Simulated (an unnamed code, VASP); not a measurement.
## Nb3N5 in VASP and in the unnamed code

```xyz
16
Lattice="1.9334 -5.1180 0.0000 1.9334 5.1180 0.0000 0.0000 0.0000 10.2360" Properties=species:S:1:pos:R:3 pbc="T T T"
Nb    1.9334   -3.7692    4.5162
Nb    1.9334   -3.7692    0.6018
Nb    1.9334   -3.0393    7.6770
Nb    1.9334    3.0393    2.5590
Nb    1.9334    3.7692    5.7198
Nb    1.9334    3.7692    9.6342
N     1.9334   -1.9561    9.4813
N     1.9334   -4.6385    6.3508
N     1.9334   -4.6385    9.0032
N     1.9334   -1.9561    5.8726
N     1.9334   -2.7133    2.5590
N     1.9334    4.6385    3.8852
N     1.9334    1.9561    0.7546
N     1.9334    1.9561    4.3633
N     1.9334    2.7133    7.6770
N     1.9334    4.6385    1.2328
```

Alike in both runs: functional PBEsol; k mesh 8 × 8 × 4; occupations gaussian, width 0.02 eV; no spin polarisation.

The unnamed code relaxed the structure, and its values are those at the end. VASP's run is a single point on that final structure, the one shown.

|  | VASP | unnamed code |
| --- | --- | --- |
| version | VASP 6.6.1 | unnamed code |
| potentials or method | VASP PAW PBE potentials, release 64 (Nb_sv, N) | scalar-relativistic, plane waves, PAW |
| plane-wave cutoff (eV) | 600 | 420 |
| valence electrons in the cell | 128 | 128 |

|  | VASP | unnamed code | unnamed code less VASP |
| --- | --- | --- | --- |
| gap on the k mesh at the Fermi level (eV) | 0.73 | 0.73 | +0.008 |
| least direct gap on the mesh (eV) | 1.01 | 1.02 | +0.008 |
| pressure (GPa) | -0.5 | 0.0 | +0.49 |

VASP's potentials were made for PBE, not for PBEsol.

Run times:

|  | VASP | unnamed code |
| --- | --- | --- |
| wall time | not given | 34 s |
| run on | 1 core | 4 threads |
| processor | Intel Xeon 6975P-C (Granite Rapids) | AMD EPYC 9R45 (Zen 5) |
| launch command | `mpirun -np 1 vasp_std > vasp.out` | `dft run input.yaml --threads 4 --pin off --max-ram 10240MiB --backend cpu --events-out ev --progress --plain --runs-dir out` |

Each run was timed once on a shared host, so it is rough. The unnamed code's time covers its whole relaxation, of 5 steps. The unnamed code was a development build.
